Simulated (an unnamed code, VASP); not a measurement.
# I: VASP beside the unnamed code

```xyz
1
Lattice="2.9545 0.0000 0.0000 0.0000 3.8649 0.0000 0.0000 0.0000 4.7897" Properties=species:S:1:pos:R:3 pbc="T T T"
I     0.0000    0.0000    0.0000
```

Alike in both runs: functional PBE; k mesh 8 × 8 × 4; occupations gaussian, width 0.1 eV; no spin polarisation.

The unnamed code relaxed the structure, and its values are those at the end. VASP's run is a single point on that final structure, the one shown.

```csv
,VASP,unnamed code
version,VASP 6.6.1,unnamed code
potentials or method,"VASP PAW PBE potentials, release 64 (I)","scalar-relativistic, plane waves, PAW"
plane-wave cutoff (eV),500,420
valence electrons in the cell,7,17
```

```tsv
	VASP	unnamed code	unnamed code less VASP
gap on the k mesh at the Fermi level (eV)	none	none	-
pressure (GPa)	0.0	0.0	+0.04
```

A gap of «none» marks a metal or a gap that the smearing closes. With one functional, cell and mesh, what is left measures potentials, basis and numerics. VASP's potentials hold 7 valence electrons a cell and the unnamed code's 17, so a difference there can come from the potentials and not from the codes.

Neither program's run includes spin-orbit coupling.

How long it took:

|  | VASP | unnamed code |
| --- | --- | --- |
| wall time | not given | 109 s |
| run on | 1 core | 1 thread |
| processor | virtual AMD Turin | Intel Xeon at 2.5 GHz (Skylake/Cascade Lake) |
| launch command | `mpirun -np 1 vasp_std > vasp.out` | `dft run input.yaml --threads 1 --pin off --max-ram 2560MiB --backend cpu --events-out ev --progress --plain --runs-dir out` |

Each time is that of a single run on a host shared with other jobs, which can slow it. The unnamed code's time covers its whole relaxation, of 24 steps. The unnamed code was a development build.
